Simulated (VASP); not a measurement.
A run of VASP 6.6.1:

File INCAR:

```
SYSTEM = KCl
  ALGO = Normal
  EDIFF = 1E-6
  ENCUT = 500
  GGA_COMPAT = .FALSE.
  ISIF = 2
  ISMEAR = 0
  LASPH = .TRUE.
  LCHARG = .TRUE.
  LELF = .TRUE.
  LREAL = .FALSE.
  LVHAR = .TRUE.
  LWAVE = .FALSE.
  NBANDS = 15
  NELM = 120
  PREC = Accurate
  SIGMA = 0.01
```

KPOINTS

```
k-points
0
G
  2 2 2
  0 0 0
```

File POSCAR:

```
KCl
1.0
    3.7708086043      0.0000000000      0.0000000000
    0.0000000000      3.7708086043      0.0000000000
    0.0000000000      0.0000000000      3.7708086043
K Cl
1 1
Direct
    0.0000000000      0.0000000000      0.0000000000
    0.5000000000      0.5000000000      0.5000000000
```

Potentials or basis: VASP PAW LDA potentials, release 64 (K_sv, Cl).

Launch:

```console
$ cat potpaw_LDA.64/K_sv/POTCAR potpaw_LDA.64/Cl/POTCAR > POTCAR
$ mpirun -np 1 vasp_std > vasp.out
```

Hardware: 1 thread of AMD EPYC 7R13 Processor (Zen 3), on a shared host.

Task: How long does it take, and how much memory?

Result: It took 5.4 s on 1 thread of AMD EPYC 7R13 Processor (Zen 3), with other jobs on the host, peak memory 0.1 GiB. Counts: scf iterations 13, k points 4.
